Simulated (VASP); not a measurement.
Input of a VASP 6.6.1 run:

INCAR

```
PREC = Accurate
ENCUT = 520
EDIFF = 1E-7
ISMEAR = 0
SIGMA = 0.05
LREAL = F
LASPH = T
NELM = 150
ALGO = Normal
ISIF = 2
LWAVE = F
LCHARG = F
ISPIN = 2
MAGMOM = 1 0 0 0 0 0 0 0 0 0 0 0
LORBIT = 11
LMAXMIX = 4
LDAU = T
LDAUTYPE = 2
LDAUL = 2 -1 -1
LDAUU = 3 0 0
LDAUJ = 0 0 0
LDAUPRINT = 1
GGA = PS
NBANDS = 68
```

KPOINTS

```
regular mesh
0
Gamma
  4 4 3
```

The input POSCAR:

```
VSn3O8
1.0
    4.7373500000      0.0000000000      0.0000000000
    0.0000000000      4.7373500000      0.0000000000
    0.0000000000      0.0000000000      6.3728000000
V Sn O
1 3 8
Direct
    0.0000000000      0.0000000000      0.0000000000
    0.0000000000      0.0000000000      0.5000000000
    0.5000000000      0.5000000000      0.2450939399
    0.5000000000      0.5000000000      0.7549060601
    0.2922349315      0.2922349315      0.0000000000
    0.3075473415      0.3075473415      0.5000000000
    0.1883256379      0.8116743621      0.2370416750
    0.1883256379      0.8116743621      0.7629583250
    0.7077650685      0.7077650685      0.0000000000
    0.6924526585      0.6924526585      0.5000000000
    0.8116743621      0.1883256379      0.2370416750
    0.8116743621      0.1883256379      0.7629583250
```

Potentials or basis: VASP PAW PBE potentials, release 64 (V_sv, Sn_d, O).

The run is started by

```bash
$ cat potpaw_PBE.64/V_sv/POTCAR potpaw_PBE.64/Sn_d/POTCAR potpaw_PBE.64/O/POTCAR > POTCAR
$ mpirun -np 1 vasp_std > vasp.out
```

(1) Predict the largest force.

(2) What does it give for the pressure?

(3) What does it give for the site moments?

Answers

(1) 0.139 eV/Å.

(2) -4.6 GPa.

(3) V +1.03; Sn +0.03, +0.01 (each value once); O -0.02, +0.01 (each value once) μB.

Caveat: the cell stands under tension; the PAW data sets were made with another functional, which shifts forces and pressure a little.

Run time: the PBEsol+U single point behind this (12 atoms in its input) took 8 min (wall time) on one MPI rank of Intel Xeon 8481C. The host was shared with other jobs.
